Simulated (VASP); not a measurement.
TmB3Au: single point with PBE

TmB3Au:

```
Tm B Au
1.0
     3.63180   -2.57070    0.00000
     3.63180    2.57070    0.00000
     0.00000    0.00000    9.25897
Tm B Au
2 6 2
Cartesian
  3.6318 -1.8169 2.3147
  3.6318 1.8169 6.9442
  1.5592 0.0000 0.0000
  5.7044 0.0000 4.6295
  5.7044 0.0000 0.0000
  1.5592 0.0000 4.6295
  0.0000 0.0000 0.0000
  0.0000 0.0000 4.6295
  3.6318 0.0000 0.0000
  3.6318 0.0000 4.6295
```

The cell was generated, and may not be a known phase.

```yaml
Program: VASP 6.6.1
Task: single point
Functional: PBE
Potentials_or_basis: VASP PAW PBE potentials, release 64 (Tm_3, B, Au), 4f in core
Cutoff: 500 eV
k_mesh: 4 × 4 × 3
Occupations: gaussian, width 0.2 eV
Spin: no spin polarisation
```

* Pressure: -0.1 GPa
* Largest force: 0.017 eV/Å
* Band gap on the k mesh: zero (bands 29 and 30 overlap by 1.45 eV)

Forces on the atoms (eV/Å):
```
Tm   0.000  0.017  0.000
Tm   0.000 -0.017  0.000
B   -0.009  0.000  0.000
B    0.009  0.000  0.000
B    0.009  0.000  0.000
B   -0.009  0.000  0.000
B    0.000  0.000  0.000
B    0.000  0.000  0.000
Au   0.000  0.000  0.000
Au   0.000  0.000  0.000
```

Levels at points of the mesh, in eV from the Fermi level:
| k point | band 27 | band 28 | band 29 | band 30 | band 31 | band 32 |
| --- | --- | --- | --- | --- | --- | --- |
| (0.00, 0.00, 0.00) | -1.62 | -1.45 | 0.10 | 0.18 | 0.43 | 0.63 |
| (0.50, 0.00, 0.00) | -1.48 | -1.08 | 0.63 | 1.22 | 1.44 | 1.74 |
| (0.50, 0.50, 0.00) | -1.71 | -1.51 | -0.44 | -0.40 | -0.32 | 1.92 |

It took 74 s on 1 thread of Intel(R) Xeon(R) Platinum 8559C (Emerald Rapids), on a shared host, peak memory 0.3 GiB.

Caveat: the k points lie up to 0.37 Å⁻¹ apart, too coarse for converged energies and pressures of a metal; spin-orbit coupling is left out, which moves the levels of the heavy elements; the 4f electrons are frozen in the core, so they carry no moment and show no levels. Spin polarisation is off, so any magnetic state and its effect on volume and gap are missing.
